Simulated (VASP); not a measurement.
Set up this calculation in VASP 6.6.1, as the native input.

* Task: single point
* Functional: PBEsol
* Potentials or basis: VASP PAW PBE potentials, release 64 (C, Mg)
* Cutoff: 520 eV
* k mesh: 1 × 1 × 1, shifted
* Occupations: fermi-dirac, width 0.05 eV
* Spin: no spin polarisation
* Dipole correction: no
* Further INCAR settings: LREAL = Auto; ALGO = Normal; EDIFF = 1e-06; NBANDS = 167; ISYM = 0

The structure of MgC64 (a cell with a defect) lies in POSCAR:

```
MgC64
1.0
    7.1076060000      0.0000000000      0.0000000000
    0.0000000000      7.1076060000      0.0000000000
    0.0000000000      0.0000000000      7.1076060000
C Mg
64 1
Direct
    0.0001970000      0.0018740000      0.0021990000
    0.0004370000      0.9990180000      0.5012290000
    0.9935880000      0.5021260000      0.9970070000
    0.9955460000      0.5020880000      0.5021880000
    0.5002360000      0.0008550000      0.0012930000
    0.5027850000      0.9916350000      0.5088590000
    0.4938480000      0.5072590000      0.9952890000
    0.5072970000      0.5071550000      0.5110240000
    0.1269500000      0.1282960000      0.1272630000
    0.1218000000      0.1233540000      0.6302110000
    0.1113430000      0.6390750000      0.1173710000
    0.1236960000      0.6266530000      0.6252080000
    0.6350340000      0.1148280000      0.1248170000
    0.6262530000      0.1239370000      0.6302450000
    0.6221570000      0.6241880000      0.1265360000
    0.6269230000      0.6283420000      0.6295080000
    0.2438940000      0.2558300000      0.9959440000
    0.2419230000      0.2431010000      0.5119700000
    0.2473560000      0.7561600000      0.9966350000
    0.2479890000      0.7537600000      0.5021760000
    0.7483450000      0.2497050000      0.0012580000
    0.7576060000      0.2476220000      0.5082570000
    0.7480990000      0.7500990000      0.0020100000
    0.7508040000      0.7491440000      0.5011980000
    0.3433840000      0.4092040000      0.0911830000
    0.3739570000      0.3764270000      0.6334140000
    0.3748300000      0.8768130000      0.1242570000
    0.3752780000      0.8747360000      0.6307680000
    0.8728510000      0.3756170000      0.1242790000
    0.8753460000      0.3751270000      0.6300780000
    0.8766220000      0.8743240000      0.1266070000
    0.8748770000      0.8753640000      0.6264200000
    0.2520720000      0.9989670000      0.2507030000
    0.2499550000      0.0017110000      0.7532520000
    0.2278790000      0.5226560000      0.2254380000
    0.2472390000      0.5027680000      0.7508890000
    0.7565600000      0.9935820000      0.2494600000
    0.7501290000      0.9997000000      0.7534420000
    0.7499940000      0.4976750000      0.2503720000
    0.7482880000      0.4999710000      0.7530410000
    0.3884580000      0.1035510000      0.3805740000
    0.3745100000      0.1283000000      0.8789410000
    0.3718790000      0.6394880000      0.3752230000
    0.3745220000      0.6317680000      0.8717010000
    0.8778350000      0.1221960000      0.3772570000
    0.8745290000      0.1265450000      0.8774350000
    0.8731430000      0.6259810000      0.3756920000
    0.8713420000      0.6264040000      0.8751750000
    0.9971430000      0.2495070000      0.2502870000
    0.9969470000      0.2510610000      0.7517590000
    0.9953010000      0.7541940000      0.2498300000
    0.9985750000      0.7514340000      0.7508570000
    0.5431970000      0.2029030000      0.2760560000
    0.4998570000      0.2499440000      0.7542390000
    0.5002470000      0.7528440000      0.2501960000
    0.4986680000      0.7529990000      0.7511480000
    0.1098750000      0.3790300000      0.3748270000
    0.1188250000      0.3754190000      0.8722300000
    0.1244760000      0.8766130000      0.3758860000
    0.1242170000      0.8794020000      0.8752150000
    0.6440230000      0.3641410000      0.3814740000
    0.6221320000      0.3762870000      0.8787430000
    0.6283540000      0.8724450000      0.3775450000
    0.6239740000      0.8756080000      0.8772620000
    0.3792010000      0.3679750000      0.3387020000
```

One way to write it, as run:

INCAR

```
PREC = Accurate
ENCUT = 520
EDIFF = 1E-6
ISMEAR = -1
SIGMA = 0.05
LREAL = Auto
LASPH = T
NELM = 120
ALGO = Normal
ISIF = 2
LWAVE = F
LCHARG = F
GGA = PS
NBANDS = 167
ISYM = 0
GGA_COMPAT = F
```

KPOINTS

```
Automatic mesh
0
Gamma
  1 1 1
  0.25 0.25 0.25
```

Potentials or basis: VASP PAW PBE potentials, release 64 (C, Mg).

Run with:

```sh
$ cat potpaw_PBE.64/C/POTCAR potpaw_PBE.64/Mg/POTCAR > POTCAR
$ mpirun -np 1 vasp_std > vasp.out
```

It gave:

```
Pressure               : 21.3 GPa
Largest force          : 0.667 eV/Å
Band gap on the k mesh : 1.13 eV
```

Caveat: the PAW data sets were made with another functional, which shifts forces and pressure a little.

Run time: 7.5 min on 1 thread of Intel Xeon 8481C, on a shared host, peak memory 0.46 GiB.
